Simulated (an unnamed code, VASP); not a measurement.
## Al2Ni: VASP beside the unnamed code

```
CELL_PARAMETERS angstrom
2.43301 -1.40426 0.00593
2.43301 1.40426 0.00593
-0.01592 0.00000 6.09533
ATOMIC_POSITIONS crystal
Al 0.33326 0.33326 0.19234
Al 0.66674 0.66674 0.80766
Ni 0.00000 0.00000 0.50000
```

Change from the starting cell: the structure that the rattled cell fell into.

Alike in both runs: functional PBE; k mesh 18 × 18 × 8; occupations gaussian, width 0.1 eV; no spin polarisation.

The unnamed code relaxed the structure, and its values are those at the end. VASP's run is a single point on that final structure, the one shown.

|  | VASP | unnamed code |
| --- | --- | --- |
| version | VASP 6.6.1 | unnamed code |
| potentials or method | VASP PAW PBE potentials, release 64 (Al, Ni), cutoff 520 eV | scalar-relativistic, plane waves, PAW |
| valence electrons in the cell | 16 | 24 |

The unnamed code gave:

```
gap on the k mesh at the Fermi level (eV) : none
pressure (GPa)                            : 0.0
```

**Question.** Estimate VASP's values.

**Answer.** gap on the k mesh at the Fermi level (eV): none; pressure (GPa): 0.6.

A gap of «none» marks a metal or a gap that the smearing closes. VASP's potentials hold 16 valence electrons a cell and the unnamed code's 24, so a difference there can come from the potentials and not from the codes.

Run times:

- unnamed code: 161 s of wall time on 1 thread of an Intel Xeon at 2.7 GHz, started by `dft run input.yaml --threads 1 --pin off --max-ram 2560MiB --backend cpu --events-out ev --progress --plain --runs-dir out`.

Each time is that of a single run on a host shared with other jobs, which can slow it. The unnamed code's time covers its whole relaxation, of 6 steps. The unnamed code was a development build. These times show the scale of the cost.
